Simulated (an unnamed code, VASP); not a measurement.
# Two plane-wave programs on In3Sb2As

```
In Sb As
1.0
    -2.88086    2.88086    6.04924
     2.88086   -2.88086    6.04924
     2.88086    2.88086   -6.04924
In Sb As
3 2 1
Direct
  0.37097 0.87097 0.50000
  0.87097 0.37097 0.50000
  0.18078 0.18078 0.00000
  0.62154 0.12154 0.50000
  0.12154 0.62154 0.50000
  0.40741 0.40741 0.00000
```

Alike in both runs: functional PBE; k mesh 4 × 4 × 4; occupations gaussian, width 0.2 eV; no spin polarisation.

The unnamed code relaxed the structure, and its values are those at the end. VASP's run is a single point on that final structure, the one shown.

```csv
,VASP,unnamed code
version,VASP 6.6.1,unnamed code
potentials or method,"VASP PAW PBE potentials, release 64 (In_d, Sb, As)","scalar-relativistic, plane waves, PAW"
plane-wave cutoff (eV),520,420
valence electrons in the cell,54,84
```

```csv
,VASP,unnamed code,unnamed code less VASP
gap on the k mesh at the Fermi level (eV),none,none,-
pressure (GPa),-0.1,-0.1,+0.02
rms of the force components (eV/Å),0.010,0.014,+0.0035
```

A gap of «none» marks a metal or a gap that the smearing closes. With one functional, cell and mesh, what is left measures potentials, basis and numerics. VASP's potentials hold 54 valence electrons a cell and the unnamed code's 84, so a difference there can come from the potentials and not from the codes.

The k mesh is coarse, so the values compare programs but aren't converged. Neither program's run includes spin-orbit coupling.

Run times:

|  | unnamed code | VASP |
| --- | --- | --- |
| wall time | 191 s | not given |
| run on | 1 thread | 1 core |
| processor | Arm Neoverse V1 | Intel Xeon Platinum 8488C (Sapphire Rapids) |
| launch command | `dft run input.yaml --threads 1 --pin off --max-ram 2560MiB --backend cpu --events-out ev --progress --plain --runs-dir out` | `mpirun -np 1 vasp_std > vasp.out` |

Each run was timed once on a host shared with other jobs, which can slow it. The unnamed code's time covers its whole relaxation, of 14 steps. The unnamed code was a development build.
